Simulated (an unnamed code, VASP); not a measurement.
## NaF in VASP and in the unnamed code

```xyz
6
Lattice="4.9212 2.8413 1.0248 -4.9212 2.8413 1.0248 0.0000 -5.6825 1.0248" Properties=species:S:1:pos:R:3 pbc="T T T"
Na    0.0000    1.7641    0.7584
Na    1.5278   -0.8821    0.7584
Na   -1.5278   -0.8821    0.7584
F     0.0000   -1.7692    2.3160
F    -1.5322    0.8846    2.3160
F     1.5322    0.8846    2.3160
```

Alike in both runs: functional PBE; k mesh 12 × 12 × 12; occupations gaussian, width 0.02 eV; no spin polarisation.

The unnamed code relaxed the structure, and its values are those at the end. VASP's run is a single point on that final structure, the one shown.

```csv
,VASP,unnamed code
version,VASP 6.6.1,unnamed code
potentials or method,"VASP PAW PBE potentials, release 64 (Na_pv, F)","scalar-relativistic, plane waves, PAW"
plane-wave cutoff (eV),600,420
valence electrons in the cell,42,48
```

```tsv
	VASP	unnamed code	unnamed code less VASP
gap on the k mesh at the Fermi level (eV)	5.46	5.47	+0.012
least direct gap on the mesh (eV)	5.46	5.47	+0.012
pressure (GPa)	-0.1	0.0	+0.17
rms of the force components (eV/Å)	0.005	0.002	-0.0028
```

VASP's potentials hold 42 valence electrons a cell and the unnamed code's 48, so a difference there can come from the potentials and not from the codes.

Time and hardware:

|  | VASP | unnamed code |
| --- | --- | --- |
| wall time | not given | 21 s |
| run on | 1 core | 4 threads |
| processor | Intel Xeon 6975P-C (Granite Rapids) | Arm Neoverse V2 |
| launch command | `mpirun -np 1 vasp_std > vasp.out` | `dft run input.yaml --threads 4 --pin off --max-ram 8192MiB --backend cpu --events-out ev --progress --plain --runs-dir out` |

Each run was timed once on a shared host, so it is rough. The unnamed code's time covers its whole relaxation, of 2 steps. The unnamed code was a development build. These times show the scale of the cost.
